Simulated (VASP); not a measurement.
# GaN in VASP: further runs, part 2 of 2

VASP 6.6.1. Earlier steps stand in the parts before.

### 3 Single point, PBE

The input, INCAR:

```
SYSTEM = GaN
PREC = Accurate
ENCUT = 520
EDIFF = 1E-7
ISMEAR = -1
SIGMA = 0.02
LREAL = .False.
LASPH = .True.
NELM = 100
ALGO = Normal
ISIF = 2
LWAVE = .False.
LCHARG = .True.
LDIPOL = .True.
IDIPOL = 3
DIPOL = 0.5 0.5 0.500
GGA = PE
LELF = .True.
LVHAR = .True.
LVACPOTAV = .True.
NBANDS = 26
```

The input, KPOINTS:

```
regular mesh
0
Gamma
  8 6 1
  0 0 0
```

The input, POSCAR:

```
GaN
1.0
    3.2162655414      0.0000000000      0.0000000000
    0.0000000000      4.5484863488      0.0000000000
    0.0000000000      0.0000000000     17.6081000000
Ga N
2 2
Direct
    0.0000000000      0.8412114611      0.4770803343
    0.5000000000      0.3412131467      0.5229194796
    0.5000000000      0.6587794610      0.4552157249
    0.0000000000      0.1587959312      0.5447844611
```

Potentials or basis: VASP PAW PBE potentials, release 64 (Ga_d, N).

Started as:

```sh
$ cat potpaw_PBE.64/Ga_d/POTCAR potpaw_PBE.64/N/POTCAR > POTCAR
$ mpirun -np 1 vasp_std > vasp.out
```

OUTCAR:

```text
SYSTEM = GaN
   PREC = Accurate
   ENCUT = 520
   EDIFF = 1E-7
   ISMEAR = -1
   LREAL = .False.
   LASPH = .True.
   NELM = 100
   ISIF = 2
   GGA = PE

 ion  position               nearest neighbor table
   1  0.000  0.841  0.477-   3 1.85   3 1.85   4 1.87   2 2.90   2 2.90   2 2.90   2 2.90
   2  0.500  0.341  0.523-   4 1.85   4 1.85   3 1.87   1 2.90   1 2.90   1 2.90   1 2.90
   3  0.500  0.659  0.455-   1 1.85   1 1.85   2 1.87
   4  0.000  0.159  0.545-   2 1.85   2 1.85   1 1.87

  LATTYP: Found a simple orthorhombic cell.
 ALAT       =     3.2162655414
 B/A-ratio  =     1.4142135624
 C/A-ratio  =     5.4747034327

  Lattice vectors:

 A1 = (   3.2162655414,   0.0000000000,   0.0000000000)
 A2 = (   0.0000000000,   4.5484863488,   0.0000000000)
 A3 = (   0.0000000000,   0.0000000000,  17.6081000000)

Analysis of symmetry for initial positions (statically):
=====================================================================
 Subroutine PRICEL returns:
 Original cell was already a primitive cell.

 Routine SETGRP: Setting up the symmetry group for a
 simple orthorhombic supercell.

 Subroutine GETGRP returns: Found  2 space group operations
 (whereof  2 operations were pure point group operations)
 out of a pool of  8 trial point group operations.

The static configuration has the point symmetry C_1h.

Analysis of symmetry for dynamics (positions and initial velocities):
=====================================================================
 Subroutine PRICEL returns:
 Original cell was already a primitive cell.

 Routine SETGRP: Setting up the symmetry group for a
 simple orthorhombic supercell.

 Subroutine GETGRP returns: Found  2 space group operations
 (whereof  2 operations were pure point group operations)
 out of a pool of  8 trial point group operations.

The dynamic configuration has the point symmetry C_1h.

 Subroutine INISYM returns: Found  2 space group operations
 (whereof  2 operations are pure point group operations),
 and found     1 'primitive' translations

----------------------------------------------------------------------------------------

                                     Primitive cell

  volume of cell :     257.5914

  direct lattice vectors                    reciprocal lattice vectors
     3.216265541  0.000000000  0.000000000     0.310919601  0.000000000  0.000000000
     0.000000000  4.548486349  0.000000000     0.000000000  0.219853359  0.000000000
     0.000000000  0.000000000 17.608100000     0.000000000  0.000000000  0.056792045

  length of vectors
     3.216265541  4.548486349 17.608100000     0.310919601  0.219853359  0.056792045

  position of ions in fractional coordinates (direct lattice)
     0.000000000  0.841211461  0.477080334
     0.500000000  0.341213147  0.522919480
     0.500000000  0.658779461  0.455215725
     0.000000000  0.158795931  0.544784461

  ion indices of the primitive-cell ions
   primitive index   ion index
                 1           1
                 2           2
                 3           3
                 4           4

----------------------------------------------------------------------------------------
[... 27 lines left out ...]
  0.000000  0.000000  0.000000      1.000000
  0.125000  0.000000  0.000000      2.000000
  0.250000  0.000000  0.000000      2.000000
  0.375000  0.000000  0.000000      2.000000
  0.500000  0.000000  0.000000      1.000000
  0.000000  0.166667  0.000000      2.000000
[... 12 lines left out ...]
  0.375000  0.500000  0.000000      2.000000
  0.500000  0.500000  0.000000      1.000000
   k-points           NKPTS =     20   k-points in BZ     NKDIM =     20   number of bands    NBANDS=     26
   number of dos      NEDOS =    301   number of ions     NIONS =      4
   total plane-waves  NPLWV = 120960
   dimension x,y,z NGX =    24 NGY =   36 NGZ =  140
   dimension x,y,z NGXF=    48 NGYF=   72 NGZF=  280
   ions per type =               2   2
   NGX,Y,Z   is equivalent  to a cutoff of  12.41, 13.16, 13.22 a.u.
   NGXF,Y,Z  is equivalent  to a cutoff of  24.81, 26.32, 26.44 a.u.
 SYSTEM =  GaN
   PREC   = accura    normal or accurate (medium, high low for compatibility)
   ISTART =      0    job   : 0-new  1-cont  2-samecut
   ICHARG =      2    charge: 1-file 2-atom 10-const
   ISPIN  =      1    spin polarized calculation?
   LNONCOLLINEAR =      F non collinear calculations
   LSORBIT =      F    spin-orbit coupling
   LASPH  =      T    aspherical Exc in radial PAW
   ENCUT  =  520.0 eV  38.22 Ry    6.18 a.u.   5.98  8.46 32.74*2*pi/ulx,y,z
   NELM   =    100;   NELMIN=  2; NELMDL= -5     # of ELM steps
   EDIFF  = 0.1E-06   stopping-criterion for ELM
   LREAL  =      F    real-space projection
   EDIFFG = 0.1E-05   stopping-criterion for IOM
   NSW    =      0    number of steps for IOM
   IBRION =     -1    ionic relax: 0-MD 1-quasi-New 2-CG
   NFREE  =      0    steps in history (QN), initial steepest desc. (CG)
   ISIF   =      2    stress and relaxation
   ISYM   =      2    0-nonsym 1-usesym 2-fastsym
   POTIM  = 0.5000    time-step for ionic-motion
   TEBEG  =    0.0;   TEEND  =   0.0 temperature during run
   PSTRESS=    0.0 pullay stress
   NELECT =      36.0000    total number of electrons
   NUPDOWN=      -1.0000    fix difference up-down
   EMIN   =  10.00;   EMAX   =-10.00  energy-range for DOS
   EFERMI =   0.00;   METHOD = LEGACY
   ISMEAR =    -1;   SIGMA  =   0.02  broadening in eV -4-tet -1-fermi 0-gaus
   EFERMI_NEDOS =   21; number of points for ismear=-14 and -15
   IALGO  =     38    algorithm
   IMIX   =      4    mixing-type and parameters
     AMIX     =   0.40;   BMIX     =  1.00
     AMIX_MAG =   1.60;   BMIX_MAG =  1.00
  volume/ion in A,a.u.               =      64.40       434.58
  Fermi-wavevector in a.u.,A,eV,Ry     =   0.849569  1.605452  9.820239  0.721767
  Thomas-Fermi vector in A             =   1.965410
   LORBIT       =      0    0 simple, 1 ext, 2 COOP (PROOUT), +10 PAW based schemes
   GGA     = PE    functional components
   LHFCALC =     F    Hartree Fock is set to
   AEXX    =    0.0000 exact exchange contribution
   IVDW    =     0    specifies the selected vdW correction
   LEPSILON=     F    determine dielectric tensor
   LRPA    =     F    only Hartree local field effects (RPA)
 non-spin polarized calculation
  energy-cutoff  :      520.00
  volume of cell :      257.59
 maximum number of plane-waves:      6988
 NGX is ok and might be reduce to    24
   NGX = 11   NGY = 17   NGZ = 65

 dipolmoment           0.000000      0.000000     -0.000002 electrons x Angstroem

 number of electron      35.9999989 magnetization

 dipolmoment           0.000000      0.000000      0.000004 electrons x Angstroem

 Free energy of the ion-electron system (eV)
  ---------------------------------------------------
  ext. energy  EPLUGINS =         0.00000000
  ---------------------------------------------------
  free energy    TOTEN  =       -21.93750690 eV

  energy without entropy =      -21.93750690  energy(sigma->0) =      -21.93750690

 E-fermi :  -3.5454     XC(G=0):  -2.8621

 val. band max:       -4.0344348418   @ k =   0.1250   0.3333   0.0000
 cond. band min:      -1.8466090177   @ k =   0.0000   0.0000   0.0000
 fundamental gap:      2.1878258242
 Fermi energy:        -3.5454000487

 k-point     1 :       0.0000    0.0000    0.0000
  band No.  band energies     occupation
      1     -19.5435      2.00000
      2     -18.8874      2.00000
      3     -17.5876      2.00000
      4     -17.5024      2.00000
      5     -17.3721      2.00000
      6     -17.3111      2.00000
[... 569 lines left out ...]
     25       6.0647      0.00000
     26       6.0648      0.00000

------------------------ aborting loop because EDIFF is reached ----------------------------------------

  FORCE on cell =-STRESS in cart. coord.  units (eV):
  Direction    XX          YY          ZZ          XY          YZ          ZX
  --------------------------------------------------------------------------------------
  -------------------------------------------------------------------------------------
  Total        3.1237454      4.5197274     -0.0477553      0.0000000     -0.0014458      0.0000000
  in kB       19.4292000     28.1119866     -0.2970303      0.0000000     -0.0089925      0.0000000
  external PRESSURE =      15.7480521 kB  Pullay stress =       0.0000000 kB

 VOLUME and BASIS-vectors are now :
 -----------------------------------------------------------------------------
  energy-cutoff  :      520.00
  volume of cell :      257.59
      direct lattice vectors                 reciprocal lattice vectors
     3.216265541  0.000000000  0.000000000     0.310919601  0.000000000  0.000000000
     0.000000000  4.548486349  0.000000000     0.000000000  0.219853359  0.000000000
     0.000000000  0.000000000 17.608100000     0.000000000  0.000000000  0.056792045

 POSITION                                       TOTAL-FORCE (eV/Angst)
 -----------------------------------------------------------------------------------
      0.00000      3.82624      8.40048         0.000000     -0.009612     -0.004005
      1.60813      1.55200      9.20762         0.000000     -0.009939      0.004419
      1.60813      2.99645      8.01548         0.000000      0.010604      0.012989
      0.00000      0.72228      9.59262         0.000000      0.008948     -0.013403
 -----------------------------------------------------------------------------------
    total drift:                                0.000000      0.000759      0.000001

  FREE ENERGIE OF THE ION-ELECTRON SYSTEM (eV)
  ---------------------------------------------------
  free  energy   TOTEN  =       -21.9375068980 eV

  energy  without entropy=      -21.9375068980  energy(sigma->0) =      -21.93750690

 vacuum level on the upper side and lower side of the slab         1.981         1.981
```

Wall time 6.2 min (1 thread of Intel Xeon 8259CL, shared host); peak memory 0.4 GiB.

What came out:

```
Free energy            : -21.9375 eV
Largest force          : 0.017 eV/Å
Band gap on the k mesh : 2.19 eV (least direct gap 2.48 eV)
```

Forces on the atoms (eV/Å):
```
Ga   0.000 -0.010 -0.004
Ga   0.000 -0.010  0.004
N    0.000  0.011  0.013
N    0.000  0.009 -0.013
```

Levels at points of the mesh, in eV from the valence-band top:
| k point | band 14 | band 15 | band 16 | band 17 | band 18 | band 19 | band 20 | band 21 | band 22 | band 23 |
| --- | --- | --- | --- | --- | --- | --- | --- | --- | --- | --- |
| (0.00, 0.00, 0.00) | -2.28 | -2.25 | -1.96 | -0.44 | -0.29 | 2.19 | 4.38 | 5.04 | 5.83 | 6.20 |
| (0.50, 0.00, 0.00) | -5.41 | -2.47 | -2.47 | -0.55 | -0.55 | 4.00 | 4.00 | 5.84 | 5.84 | 8.79 |
| (0.00, 0.50, 0.00) | -4.35 | -1.32 | -1.32 | -0.16 | -0.16 | 4.23 | 4.23 | 5.49 | 5.49 | 7.55 |
| (0.50, 0.50, 0.00) | -6.13 | -1.83 | -1.83 | -1.03 | -1.03 | 4.46 | 4.46 | 6.99 | 6.99 | 9.37 |

### 4 Single point, PBE

The input, INCAR:

```
PREC = Accurate
ENCUT = 520
EDIFF = 1E-6
ISMEAR = -1
SIGMA = 0.02
LREAL = False
LASPH = True
NELM = 100
ALGO = Normal
ISIF = 2
LWAVE = False
LCHARG = False
LDIPOL = True
IDIPOL = 3
DIPOL = 0.5 0.5 0.500
GGA = PE
NBANDS = 26
```

The input, KPOINTS:

```
Automatic mesh
0
Gamma
  8 6 1
```

POSCAR is that of step 3.

Started as:

```sh
$ cat potpaw_PBE.64/Ga_d/POTCAR potpaw_PBE.64/N/POTCAR > POTCAR
$ mpirun -np 1 vasp_std > vasp.out
```

Run time: 5.8 min. Hardware: 1 thread of Intel Xeon 8259CL, shared host; peak memory 0.39 GiB.

The run converged. Its results:

- Free energy: -21.9375 eV
- Largest force: 0.017 eV/Å
- Band gap on the k mesh: 2.19 eV (least direct gap 2.48 eV)

Forces in eV/Å, atoms in the order of the input:
```
Ga   0.000 -0.010 -0.004
Ga   0.000 -0.010  0.004
N    0.000  0.011  0.013
N    0.000  0.009 -0.013
```

Levels at points of the mesh, in eV from the valence-band top:
```csv
k point,band 15,band 16,band 17,band 18,band 19,band 20,band 21,band 22
"(0.00, 0.00, 0.00)",-2.25,-1.96,-0.44,-0.29,2.19,4.38,5.04,5.83
"(0.50, 0.00, 0.00)",-2.47,-2.47,-0.55,-0.55,4.00,4.00,5.84,5.84
"(0.00, 0.50, 0.00)",-1.32,-1.32,-0.16,-0.16,4.23,4.23,5.49,5.49
"(0.50, 0.50, 0.00)",-1.83,-1.83,-1.03,-1.03,4.46,4.46,6.99,6.99
```

### 5 Relaxation of the atoms, PBE

The input, INCAR:

```
SYSTEM = GaN
PREC = Accurate ; ENCUT = 520
EDIFF = 1E-7 ; ISMEAR = -1
SIGMA = 0.02 ; LREAL = .FALSE.
LASPH = .TRUE. ; NELM = 100
ALGO = Normal ; ISIF = 2
LWAVE = .FALSE. ; LCHARG = .FALSE.
LDIPOL = .TRUE. ; IDIPOL = 3
DIPOL = 0.5 0.5 0.500 ; GGA = PE
IBRION = 2 ; NSW = 32
EDIFFG = -0.01
```

The input, KPOINTS:

```
Automatic mesh
0
G
  8 6 1
  0 0 0
```

POSCAR is that of step 4.

Started as:

```sh
$ cat potpaw_PBE.64/Ga_d/POTCAR potpaw_PBE.64/N/POTCAR > POTCAR
$ mpirun -np 1 vasp_std > vasp.out
```

Wall time 9.2 min (1 thread of Oxide Virtual Turin-like, shared host); peak memory 0.37 GiB.

Results (log left out):

```
Free energy                  : -21.9375 eV
Energy gained by relaxing    : 0.0 meV/atom
Ionic steps                  : 4
Largest force after relaxing : 0.004 eV/Å
Band gap on the k mesh       : 2.19 eV (least direct gap 2.48 eV)
```

Forces in eV/Å, atoms in the order of the input:
```
Ga   0.000  0.000  0.000
Ga   0.000  0.000  0.000
N    0.000  0.000  0.004
N    0.000  0.000 -0.004
```

Final structure:
```
CELL_PARAMETERS angstrom
3.21627 0.00000 0.00000
0.00000 4.54849 0.00000
0.00000 0.00000 17.60810
ATOMIC_POSITIONS crystal
Ga 0.00000 0.84109 0.47707
Ga 0.50000 0.34109 0.52293
N 0.50000 0.65891 0.45531
N 0.00000 0.15890 0.54469
```

Levels at points of the mesh, in eV from the valence-band top:
```
           k point  band 15  band 16  band 17  band 18  band 19  band 20  band 21  band 22
(0.00, 0.00, 0.00)    -2.24    -1.96    -0.44    -0.30     2.19     4.38     5.03     5.81
(0.50, 0.00, 0.00)    -2.47    -2.47    -0.55    -0.55     4.00     4.00     5.85     5.85
(0.00, 0.50, 0.00)    -1.33    -1.33    -0.16    -0.16     4.23     4.23     5.49     5.49
(0.50, 0.50, 0.00)    -1.83    -1.83    -1.03    -1.03     4.46     4.46     6.99     6.99
```

### 6 Overview

| task | cell | gap on the mesh (eV) | largest force (eV/Å) |
| --- | --- | --- | --- |
| single point | as given, atomic positions A | 0.91 | 2.34 |
| single point | as given, atomic positions B | 2.19 | 0.02 |
| relaxation of the atoms | atoms relaxed, atomic positions B | 2.19 | - |

Alike in all rows: level PBE; potentials or basis VASP PAW PBE potentials, release 64 (Ga_d, N); no spin polarisation; k mesh 8 × 6 × 1; cutoff (eV) 520; smearing fermi-dirac 0.02 eV.

Total energies depend on the potentials used, so only differences within one code and one set of settings carry meaning.
